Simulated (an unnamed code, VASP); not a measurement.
## Two plane-wave programs on Ge

Contents of INCAR:

```
PREC = Accurate
ENCUT = 520
EDIFF = 1E-6
ISMEAR = 0
SIGMA = 0.15
LREAL = False
LASPH = True
NELM = 100
ALGO = Normal
ISIF = 2
LWAVE = False
LCHARG = False
GGA = PE
NBANDS = 21
```

The input KPOINTS:

```
regular mesh
0
Gamma
  18 18 18
```

File POSCAR:

```
Ge
1.0
    0.0000000000      2.8949374458      2.8805347719
    2.8805347719      0.0000000000      2.8805347719
    2.8805347719      2.8949374458      0.0000000000
Ge
2
Direct
    0.5000000000      0.5000000000      0.5000000000
    0.7500000000      0.7500000000      0.7500000000
```

Input for the unnamed code:

```yaml
crystal:
  lattice:
    - [0.0, 2.8949374458, 2.8805347719]
    - [2.8805347719, 0.0, 2.8805347719]
    - [2.8805347719, 2.8949374458, 0.0]
  atoms:
    - { symbol: Ge, position: [0.5, 0.5, 0.5] }
    - { symbol: Ge, position: [0.75, 0.75, 0.75] }
basis:
  ecutwfc: 420
kpoints:
  mp_grid: { grid: [18, 18, 18] }
hamiltonian:
  xc: pbe
scf:
  occupations: { method: gaussian, width: 0.15 }
output:
  forces: true
  stress: true
  eigenvalues: true
```

Change from the starting cell: strain +0.0050 x Voigt [0, 1, 0, 0, 0, 0], atoms carried along.

Alike in both runs: task single point; functional PBE; k mesh 18 × 18 × 18; occupations gaussian, width 0.15 eV; no spin polarisation.

```csv
,VASP,unnamed code
version,VASP 6.6.1,unnamed code
potentials or method,"VASP PAW PBE potentials, release 64 (Ge_d)","scalar-relativistic, plane waves, PAW"
plane-wave cutoff (eV),520,420
valence electrons in the cell,28,28
```

|  | VASP | unnamed code | unnamed code less VASP |
| --- | --- | --- | --- |
| gap on the k mesh at the Fermi level (eV) | none | none | - |
| pressure (GPa) | -0.4 | -0.3 | +0.11 |
| traceless stress, the component that is largest in VASP (GPa) | -0.22 | -0.22 | +0.001 |

A gap of «none» marks a metal or a gap that the smearing closes.

Run times:

- unnamed code: 24 s of wall time on 1 thread of an Arm Neoverse V1, started by `dft run input.yaml --threads 1 --pin off --max-ram 2560MiB --backend cpu --events-out ev --progress --plain --runs-dir out`.

Each time is that of a single run on a host shared with other jobs, which can slow it. A time includes anything else that the run computed. The unnamed code was a development build.
